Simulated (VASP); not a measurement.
# MgO (Fm-3m) in VASP: a series of runs

MgO is run at these levels: PBE; tasks: single point, relaxation of cell and atoms.

Program: VASP 6.6.1. These are calculated values, not measurements. Logs are shortened: lines on timing, memory, paths and dates and some standing lists are left out, and cuts for length are marked.

**1. The cell of the first run**

The structure is cubic, space group Fm-3m (No. 225). Conventional cell: a = 4.089 Å, b = 4.089 Å, c = 4.089 Å, α = 90.00°, β = 90.00°, γ = 90.00°. Mg (site symmetry m-3m) has 6 O at 2.04 Å within 2.7 Å. Within 2.7 Å of O (site symmetry m-3m) lie 6 Mg at 2.04 Å.

**2. Single point, PBE**

INCAR

```
ALGO = Normal
EDIFF = 1E-6
ENCUT = 600
GGA = PE
GGA_COMPAT = False
ISIF = 2
ISMEAR = 0
LASPH = True
LCHARG = False
LREAL = False
LWAVE = False
NBANDS = 11
NELM = 120
PREC = Accurate
SIGMA = 0.02
```

KPOINTS

```
k-points
0
Gamma
  10 10 10
```

POSCAR

```
MgO
1.0
    0.0000000000      2.0443789424      2.0443789424
    2.0443789424      0.0000000000      2.0443789424
    2.0443789424      2.0443789424      0.0000000000
Mg O
1 1
Direct
    0.0000000000      0.0000000000      0.0000000000
    0.5000000000      0.5000000000      0.5000000000
```

Potentials or basis: VASP PAW PBE potentials, release 64 (Mg, O).

Launch:

```sh
$ cat potpaw_PBE.64/Mg/POTCAR potpaw_PBE.64/O/POTCAR > POTCAR
$ mpirun -np 1 vasp_std > vasp.out
```

OUTCAR:

```text
EDIFF = 1E-6
   ENCUT = 600
   GGA = PE
   ISIF = 2
   ISMEAR = 0
   LASPH = True
   LREAL = False
   NELM = 120
   PREC = Accurate

 ion  position               nearest neighbor table
   1  0.000  0.000  0.000-   2 2.04   2 2.04   2 2.04   2 2.04   2 2.04   2 2.04
   2  0.500  0.500  0.500-   1 2.04   1 2.04   1 2.04   1 2.04   1 2.04   1 2.04

  LATTYP: Found a face centered cubic cell.
 ALAT       =     4.0887578848

  Lattice vectors:

 A1 = (   0.0000000000,   2.0443789424,   2.0443789424)
 A2 = (   2.0443789424,   0.0000000000,   2.0443789424)
 A3 = (   2.0443789424,   2.0443789424,   0.0000000000)

Analysis of symmetry for initial positions (statically):
=====================================================================
 Subroutine PRICEL returns:
 Original cell was already a primitive cell.

 Routine SETGRP: Setting up the symmetry group for a
 face centered cubic supercell.

 Subroutine GETGRP returns: Found 48 space group operations
 (whereof 48 operations were pure point group operations)
 out of a pool of 48 trial point group operations.

The static configuration has the point symmetry O_h .

Analysis of symmetry for dynamics (positions and initial velocities):
=====================================================================
 Subroutine PRICEL returns:
 Original cell was already a primitive cell.

 Routine SETGRP: Setting up the symmetry group for a
 face centered cubic supercell.

 Subroutine GETGRP returns: Found 48 space group operations
 (whereof 48 operations were pure point group operations)
 out of a pool of 48 trial point group operations.

The dynamic configuration has the point symmetry O_h .

 Subroutine INISYM returns: Found 48 space group operations
 (whereof 48 operations are pure point group operations),
 and found     1 'primitive' translations

----------------------------------------------------------------------------------------

                                     Primitive cell

  volume of cell :      17.0889

  direct lattice vectors                    reciprocal lattice vectors
     0.000000000  2.044378942  2.044378942    -0.244573053  0.244573053  0.244573053
     2.044378942  0.000000000  2.044378942     0.244573053 -0.244573053  0.244573053
     2.044378942  2.044378942  0.000000000     0.244573053  0.244573053 -0.244573053

  length of vectors
     2.891188427  2.891188427  2.891188427     0.423612954  0.423612954  0.423612954

  position of ions in fractional coordinates (direct lattice)
     0.000000000  0.000000000  0.000000000
     0.500000000  0.500000000  0.500000000

  ion indices of the primitive-cell ions
   primitive index   ion index
                 1           1
                 2           2

----------------------------------------------------------------------------------------

 KPOINTS: k-points

Automatic generation of k-mesh.
 Grid dimensions read from file:
 generate k-points for:   10   10   10

 Generating k-lattice:

  Cartesian coordinates                     Fractional coordinates (reciprocal lattice)
    -0.024457305  0.024457305  0.024457305     0.100000000  0.000000000  0.000000000
     0.024457305 -0.024457305  0.024457305     0.000000000  0.100000000  0.000000000
     0.024457305  0.024457305 -0.024457305     0.000000000  0.000000000  0.100000000

  Length of vectors
     0.042361295  0.042361295  0.042361295

  Shift w.r.t. Gamma in fractional coordinates (k-lattice)
     0.000000000  0.000000000  0.000000000

 Subroutine IBZKPT returns following result:
 ===========================================

 Found     47 irreducible k-points:

 Following reciprocal coordinates:
            Coordinates               Weight
  0.000000  0.000000  0.000000      1.000000
  0.100000  0.000000  0.000000      8.000000
  0.200000  0.000000  0.000000      8.000000
  0.300000  0.000000  0.000000      8.000000
  0.400000  0.000000  0.000000      8.000000
  0.500000  0.000000  0.000000      4.000000
[... 16 lines left out ...]
  0.300000  0.300000  0.000000      6.000000
  0.400000  0.300000  0.000000     24.000000
 [... further k-points ...]
   k-points           NKPTS =     47   k-points in BZ     NKDIM =     47   number of bands    NBANDS=     11
   number of dos      NEDOS =    301   number of ions     NIONS =      2
   total plane-waves  NPLWV =  13824
   dimension x,y,z NGX =    24 NGY =   24 NGZ =   24
   dimension x,y,z NGXF=    48 NGYF=   48 NGZF=   48
   ions per type =               1   1
   NGX,Y,Z   is equivalent  to a cutoff of  13.80, 13.80, 13.80 a.u.
   NGXF,Y,Z  is equivalent  to a cutoff of  27.60, 27.60, 27.60 a.u.
 SYSTEM =  unknown system
   PREC   = accura    normal or accurate (medium, high low for compatibility)
   ISTART =      0    job   : 0-new  1-cont  2-samecut
   ICHARG =      2    charge: 1-file 2-atom 10-const
   ISPIN  =      1    spin polarized calculation?
   LNONCOLLINEAR =      F non collinear calculations
   LSORBIT =      F    spin-orbit coupling
   LASPH  =      T    aspherical Exc in radial PAW
   ENCUT  =  600.0 eV  44.10 Ry    6.64 a.u.   5.77  5.77  5.77*2*pi/ulx,y,z
   NELM   =    120;   NELMIN=  2; NELMDL= -5     # of ELM steps
   EDIFF  = 0.1E-05   stopping-criterion for ELM
   LREAL  =      F    real-space projection
   EDIFFG = 0.1E-04   stopping-criterion for IOM
   NSW    =      0    number of steps for IOM
   IBRION =     -1    ionic relax: 0-MD 1-quasi-New 2-CG
   NFREE  =      0    steps in history (QN), initial steepest desc. (CG)
   ISIF   =      2    stress and relaxation
   ISYM   =      2    0-nonsym 1-usesym 2-fastsym
   POTIM  = 0.5000    time-step for ionic-motion
   TEBEG  =    0.0;   TEEND  =   0.0 temperature during run
   PSTRESS=    0.0 pullay stress
   NELECT =       8.0000    total number of electrons
   NUPDOWN=      -1.0000    fix difference up-down
   EMIN   =  10.00;   EMAX   =-10.00  energy-range for DOS
   EFERMI =   0.00;   METHOD = LEGACY
   ISMEAR =     0;   SIGMA  =   0.02  broadening in eV -4-tet -1-fermi 0-gaus
   EFERMI_NEDOS =   21; number of points for ismear=-14 and -15
   IALGO  =     38    algorithm
   IMIX   =      4    mixing-type and parameters
     AMIX     =   0.40;   BMIX     =  1.00
     AMIX_MAG =   1.60;   BMIX_MAG =  1.00
  volume/ion in A,a.u.               =       8.54        57.66
  Fermi-wavevector in a.u.,A,eV,Ry     =   1.271160  2.402143 21.984931  1.615847
  Thomas-Fermi vector in A             =   2.404108
   LORBIT       =      0    0 simple, 1 ext, 2 COOP (PROOUT), +10 PAW based schemes
   GGA     = PE    functional components
   LHFCALC =     F    Hartree Fock is set to
   AEXX    =    0.0000 exact exchange contribution
   IVDW    =     0    specifies the selected vdW correction
   LEPSILON=     F    determine dielectric tensor
   LRPA    =     F    only Hartree local field effects (RPA)
 non-spin polarized calculation
 Gauss-broadening in eV      SIGMA  =   0.02
  energy-cutoff  :      600.00
  volume of cell :       17.09
 maximum number of plane-waves:       588
   NGX = 11   NGY = 11   NGZ = 11

 number of electron       7.9999997 magnetization

 Free energy of the ion-electron system (eV)
  ---------------------------------------------------
  ext. energy  EPLUGINS =         0.00000000
  ---------------------------------------------------
  free energy    TOTEN  =       -11.78505847 eV

  energy without entropy =      -11.78505847  energy(sigma->0) =      -11.78505847

 E-fermi :   4.0060     XC(G=0): -11.5086

 val. band max:        3.8881567101   @ k =   0.0000   0.0000   0.0000
 cond. band min:       9.5331771113   @ k =   0.0000   0.0000   0.0000
 fundamental gap:      5.6450204012
 Fermi energy:         4.0060016700

 k-point     1 :       0.0000    0.0000    0.0000
  band No.  band energies     occupation
      1     -13.8574      2.00000
      2       3.8882      2.00000
      3       3.8882      2.00000
      4       3.8882      2.00000
      5       9.5332      0.00000
      6      20.1918      0.00000
      7      20.1918      0.00000
      8      20.1918      0.00000
      9      24.3495      0.00000
     10      26.2324      0.00000
     11      26.2324      0.00000

 k-point     2 :       0.1000    0.0000    0.0000
  band No.  band energies     occupation
      1     -13.7347      2.00000
      2       3.2175      2.00000
      3       3.8089      2.00000
      4       3.8089      2.00000
      5      10.1511      0.00000
      6      18.9158      0.00000
      7      20.4662      0.00000
      8      20.4662      0.00000
      9      25.6264      0.00000
     10      25.6264      0.00000
     11      26.1708      0.00000

 k-point     3 :       0.2000    0.0000    0.0000
  band No.  band energies     occupation
      1     -13.3952      2.00000
      2       1.8057      2.00000
      3       3.6090      2.00000
      4       3.6090      2.00000
      5      11.3298      0.00000
      6      17.4330      0.00000
      7      21.0648      0.00000
      8      21.0648      0.00000
      9      24.9780      0.00000
     10      24.9780      0.00000
     11      27.6149      0.00000

 k-point     4 :       0.3000    0.0000    0.0000
  band No.  band energies     occupation
      1     -12.9316      2.00000
      2       0.3521      2.00000
      3       3.3748      2.00000
      4       3.3748      2.00000
      5      12.1606      0.00000
      6      16.9329      0.00000
      7      21.3515      0.00000
      8      21.3515      0.00000
      9      25.4100      0.00000
     10      25.4100      0.00000
     11      27.0453      0.00000
[... 239 lines left out ...]
 k-point    22 :      -0.2000    0.2000    0.0000
  band No.  band energies     occupation
      1     -12.7954      2.00000
      2       0.5690      2.00000
      3       2.4040      2.00000
      4       3.3640      2.00000
      5      13.2373      0.00000
      6      16.2843      0.00000
      7      20.0358      0.00000
      8      22.7958      0.00000
      9      23.0365      0.00000
     10      26.3289      0.00000
     11      30.3542      0.00000

 k-point    23 :       0.3000    0.3000    0.0000
  band No.  band energies     occupation
      1     -12.6995      2.00000
      2       0.4927      2.00000
      3       2.8560      2.00000
      4       2.8560      2.00000
      5      13.7249      0.00000
      6      14.4947      0.00000
      7      19.3355      0.00000
      8      22.9329      0.00000
      9      22.9329      0.00000
     10      29.0523      0.00000
     11      33.1619      0.00000

 k-point    24 :       0.4000    0.3000    0.0000
  band No.  band energies     occupation
      1     -12.4061      2.00000
      2       0.0119      2.00000
      3       2.4509      2.00000
      4       2.6932      2.00000
      5      14.0752      0.00000
      6      14.6514      0.00000
      7      18.4736      0.00000
      8      23.2706      0.00000
      9      23.4954      0.00000
     10      29.8940      0.00000
     11      32.7183      0.00000

 [... further k-points ...]

------------------------ aborting loop because EDIFF is reached ----------------------------------------

  FORCE on cell =-STRESS in cart. coord.  units (eV):
  Direction    XX          YY          ZZ          XY          YZ          ZX
  --------------------------------------------------------------------------------------
  -------------------------------------------------------------------------------------
  Total        2.3033950      2.3033950      2.3033950      0.0000000     -0.0000000      0.0000000
  in kB      215.9557673    215.9557673    215.9557673      0.0000000     -0.0000000      0.0000000
  external PRESSURE =     215.9557673 kB  Pullay stress =       0.0000000 kB

 VOLUME and BASIS-vectors are now :
 -----------------------------------------------------------------------------
  energy-cutoff  :      600.00
  volume of cell :       17.09
      direct lattice vectors                 reciprocal lattice vectors
     0.000000000  2.044378942  2.044378942    -0.244573053  0.244573053  0.244573053
     2.044378942  0.000000000  2.044378942     0.244573053 -0.244573053  0.244573053
     2.044378942  2.044378942  0.000000000     0.244573053  0.244573053 -0.244573053

 POSITION                                       TOTAL-FORCE (eV/Angst)
 -----------------------------------------------------------------------------------
      0.00000      0.00000      0.00000         0.000000      0.000000      0.000000
      2.04438      2.04438      2.04438        -0.000000     -0.000000     -0.000000
 -----------------------------------------------------------------------------------
    total drift:                               -0.000000     -0.000000      0.000000

  FREE ENERGIE OF THE ION-ELECTRON SYSTEM (eV)
  ---------------------------------------------------
  free  energy   TOTEN  =       -11.7850584680 eV

  energy  without entropy=      -11.7850584680  energy(sigma->0) =      -11.78505847
```

Run time: 5.3 s. Hardware: 1 thread of Intel Xeon 8481C, shared host; peak memory 0.14 GiB.

Results:

* Free energy: -11.7851 eV
* Pressure: 21.6 GPa
* Band gap on the k mesh: 5.64 eV

Levels at points of the mesh, in eV from the valence-band top:
```
           k point  band 2  band 3  band 4  band 5  band 6  band 7
(0.00, 0.00, 0.00)    0.00    0.00    0.00    5.65   16.30   16.30
(0.50, 0.00, 0.00)   -5.02   -0.76   -0.76    8.48   13.64   17.25
(0.50, 0.50, 0.00)   -4.46   -1.48   -1.48    9.21   10.98   14.08
```

Caveat: the cell stands under pressure.

**3. Single point, PBE**

INCAR

```
SYSTEM = MgO
PREC = Accurate
ENCUT = 600
EDIFF = 1E-6
ISMEAR = 0
SIGMA = 0.02
LREAL = .FALSE.
LASPH = .TRUE.
NELM = 120
ALGO = Normal
ISIF = 2
LWAVE = .FALSE.
LCHARG = .TRUE.
GGA = PE
LELF = .TRUE.
LVHAR = .TRUE.
NBANDS = 11
GGA_COMPAT = .FALSE.
```

KPOINTS

```
regular mesh
0
G
  10 10 10
  0 0 0
```

POSCAR is that of step 2.

Potentials or basis: VASP PAW PBE potentials, release 64 (Mg, O).

Launch:

```sh
$ cat potpaw_PBE.64/Mg/POTCAR potpaw_PBE.64/O/POTCAR > POTCAR
$ mpirun -np 1 vasp_std > vasp.out
```

It took 9.5 s on 1 thread of Intel Xeon 8481C, shared host; peak memory 0.15 GiB.

Results (log left out):

```yaml
Free_energy: -11.7851 eV
Pressure: 21.6 GPa
Band_gap_on_the_k_mesh: 5.64 eV
```

Levels at points of the mesh, in eV from the valence-band top:
```
           k point  band 2  band 3  band 4  band 5  band 6  band 7
(0.00, 0.00, 0.00)    0.00    0.00    0.00    5.65   16.30   16.30
(0.50, 0.00, 0.00)   -5.02   -0.76   -0.76    8.48   13.64   17.25
(0.50, 0.50, 0.00)   -4.46   -1.48   -1.48    9.21   10.98   14.08
```

Caveat: the cell stands under pressure.

**4. Relaxation of cell and atoms, PBE, target pressure 22.6 GPa, at which the enthalpy is minimised**

INCAR

```
SYSTEM = MgO
  PREC = Accurate
  ENCUT = 600
  EDIFF = 1E-7
  ISMEAR = 0
  SIGMA = 0.02
  LREAL = .FALSE.
  LASPH = .TRUE.
  NELM = 120
  ALGO = Normal
  ISIF = 3
  LWAVE = .FALSE.
  LCHARG = .FALSE.
  GGA = PE
  IBRION = 2
  NSW = 100
  EDIFFG = -0.002
  PSTRESS = 226.0
  GGA_COMPAT = .FALSE.
  NELMIN = 4
```

KPOINTS is that of step 3.

POSCAR is that of step 3.

Potentials or basis: VASP PAW PBE potentials, release 64 (Mg, O).

Launch:

```sh
$ cat potpaw_PBE.64/Mg/POTCAR potpaw_PBE.64/O/POTCAR > POTCAR
$ mpirun -np 1 vasp_std > vasp.out
```

OUTCAR:

```text
SYSTEM = MgO
   PREC = Accurate
   ENCUT = 600
   EDIFF = 1E-7
   ISMEAR = 0
   LREAL = .FALSE.
   LASPH = .TRUE.
   NELM = 120
   ISIF = 3
   GGA = PE
   IBRION = 2
   NSW = 100
   EDIFFG = -0.002
   PSTRESS = 226.0
   NELMIN = 4

 ion  position               nearest neighbor table
   1  0.000  0.000  0.000-   2 2.04   2 2.04   2 2.04   2 2.04   2 2.04   2 2.04
   2  0.500  0.500  0.500-   1 2.04   1 2.04   1 2.04   1 2.04   1 2.04   1 2.04

  LATTYP: Found a face centered cubic cell.
 ALAT       =     4.0887578848

  Lattice vectors:

 A1 = (   0.0000000000,   2.0443789424,   2.0443789424)
 A2 = (   2.0443789424,   0.0000000000,   2.0443789424)
 A3 = (   2.0443789424,   2.0443789424,   0.0000000000)

Analysis of symmetry for initial positions (statically):
=====================================================================
 Subroutine PRICEL returns:
 Original cell was already a primitive cell.
[... 261 lines left out ...]
 fundamental gap:      5.6891893302
 Fermi energy:         4.0158085330

 k-point     1 :       0.0000    0.0000    0.0000
  band No.  band energies     occupation
      1     -13.8473      2.00000
      2       3.9210      2.00000
      3       3.9210      2.00000
      4       3.9210      2.00000
      5       9.6102      0.00000
      6      20.2476      0.00000
      7      20.2476      0.00000
      8      20.2476      0.00000
[... 243 lines left out ...]
 k-point    24 :       0.4000    0.3000    0.0000
  band No.  band energies     occupation
      1     -12.3859      2.00000
      2       0.0310      2.00000
      3       2.4776      2.00000
      4       2.7209      2.00000
      5      14.1230      0.00000
      6      14.7255      0.00000
      7      18.5526      0.00000
      8      23.3593      0.00000

 [... further k-points ...]

------------------------ aborting loop because EDIFF is reached ----------------------------------------

  FORCE on cell =-STRESS in cart. coord.  units (eV):
  Direction    XX          YY          ZZ          XY          YZ          ZX
  --------------------------------------------------------------------------------------
  -------------------------------------------------------------------------------------
  Total        2.4011701      2.4011701      2.4011701      0.0000000      0.0000000     -0.0000000
  in kB      226.0280239    226.0280239    226.0280239      0.0000000      0.0000000     -0.0000000
  external PRESSURE =       0.0280239 kB  Pullay stress =     226.0000000 kB
[... 21 lines left out ...]
  energy  without entropy=      -11.7756088914  energy(sigma->0) =      -11.77560889

  enthalpy is  TOTEN    =        -9.3747365399 eV   P V=        2.4008723514

 reached required accuracy - stopping structural energy minimisation
```

OSZICAR:

```text
N       E                     dE             d eps       ncg     rms          rms(c)
DAV:   1     0.125737897027E+02    0.12574E+02   -0.54595E+03   928   0.102E+03
DAV:   2    -0.130597777763E+02   -0.25634E+02   -0.24288E+02   856   0.150E+02
DAV:   3    -0.133743110564E+02   -0.31453E+00   -0.31453E+00  1032   0.181E+01
DAV:   4    -0.133746653795E+02   -0.35432E-03   -0.35432E-03   960   0.555E-01
[... 19 lines left out ...]
DAV:   2    -0.117756154757E+02    0.60395E-03   -0.38654E-03   752   0.476E-01    0.198E-02
DAV:   3    -0.117756123774E+02    0.30983E-05   -0.23887E-05   848   0.659E-02    0.111E-02
DAV:   4    -0.117756091343E+02    0.32431E-05   -0.28548E-06   776   0.192E-02    0.208E-03
DAV:   5    -0.117756089395E+02    0.19475E-06   -0.24205E-07   640   0.391E-03    0.581E-04
DAV:   6    -0.117756088914E+02    0.48143E-07   -0.43945E-09   400   0.723E-04
   3 F= -.93747365E+01 E0= -.93747365E+01  d E =-.205418E-03
```

CONTCAR:

```text
MgO
   1.00000000000000
    -0.0000000000000000    2.0416458297561952    2.0416458297561952
     2.0416458297561952    0.0000000000000000    2.0416458297561952
     2.0416458297561952    2.0416458297561952    0.0000000000000000
  Mg              O
     1     1
Direct
     0.0000000000000000    0.0000000000000000    0.0000000000000000
     0.5000000000000000    0.5000000000000000    0.5000000000000000

  0.00000000E+00  0.00000000E+00  0.00000000E+00
  0.00000000E+00  0.00000000E+00  0.00000000E+00
```

It took 16 s on 1 thread of Intel Xeon 8481C, shared host; peak memory 0.15 GiB.

What came out:

- Free energy: -11.7756 eV
- Relaxed volume: 8.51 Å³/atom
- Relaxed cell: a = 2.887 Å, b = 2.887 Å, c = 2.887 Å, α = 60.00°, β = 60.00°, γ = 60.00°
- Space group after relaxing (to 0.1 Å): Fm-3m (No. 225)
- Energy change on relaxing (the run minimises the enthalpy): +4.7 meV/atom
- Ionic steps: 3
- Pressure after relaxing: 22.6 GPa
- Band gap on the k mesh: 5.69 eV

The path:
```tsv
step	energy change (eV)	largest force (eV/Å)	pressure (GPa)	volume (Å³)
1	0.0000	0.0000	21.63	17.09
2	0.0179	0.0000	23.44	16.96
3	0.0094	0.0000	22.60	17.02
```

Final structure:
```
Mg O
1.0
     0.00000    2.04165    2.04165
     2.04165    0.00000    2.04165
     2.04165    2.04165    0.00000
Mg O
1 1
Direct
  0.00000 0.00000 0.00000
  0.50000 0.50000 0.50000
```

Caveat: the cell is relaxed towards a set pressure, so the run minimises the enthalpy, not the energy.
